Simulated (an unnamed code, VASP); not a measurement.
## One calculation of SnO2, two programs

```
CELL_PARAMETERS angstrom
-3.19042 3.33922 3.33922
3.19042 -3.33922 3.33922
3.21625 3.31219 -3.36625
ATOMIC_POSITIONS crystal
Sn 0.99998 0.24998 0.75000
Sn 0.00002 0.75002 0.25000
Sn 0.50000 0.50000 0.50000
Sn 0.50000 0.00000 0.00000
O 0.19412 0.19424 0.50069
O 0.69402 0.75034 0.94375
O 0.19412 0.69422 0.00067
O 0.30601 0.74969 0.55625
O 0.69399 0.25031 0.44375
O 0.30598 0.24966 0.05625
O 0.80588 0.30578 0.99933
O 0.80588 0.80576 0.49931
```

Change from the starting cell: shear of c along a, cell held, atoms relaxed: -1.0 %.

Alike in both runs: functional LDA; k mesh 6 × 6 × 6; occupations gaussian, width 0.02 eV; no spin polarisation.

The unnamed code relaxed the structure, and its values are those at the end. VASP's run is a single point on that final structure, the one shown.

```csv
,VASP,unnamed code
version,VASP 6.6.1,unnamed code
potentials or method,"VASP PAW LDA potentials, release 64 (Sn_d, O)","scalar-relativistic, plane waves, PAW"
plane-wave cutoff (eV),520,420
valence electrons in the cell,104,104
```

```tsv
	VASP	unnamed code	unnamed code less VASP
gap on the k mesh at the Fermi level (eV)	1.18	1.14	-0.036
least direct gap on the mesh (eV)	1.18	1.14	-0.036
pressure (GPa)	0.9	-0.2	-1.06
rms of the force components (eV/Å)	0.010	0.001	-0.0083
```

LDA's correlation is that of Perdew and Zunger in VASP and of Perdew and Wang (1992) in the unnamed code. The unnamed code's warnings: stress scf threshold loose.

Time and hardware:

- unnamed code: 48 s of wall time on 2 threads of an Intel Xeon 6975P-C (Granite Rapids), started by `dft run input.yaml --threads 2 --pin off --max-ram 5120MiB --backend cpu --events-out ev --progress --plain --runs-dir out`.

Each run was timed once on a host shared with other jobs, which can slow it. The unnamed code's time covers its whole relaxation, of 3 steps. The unnamed code was a development build. These times show the scale of the cost.
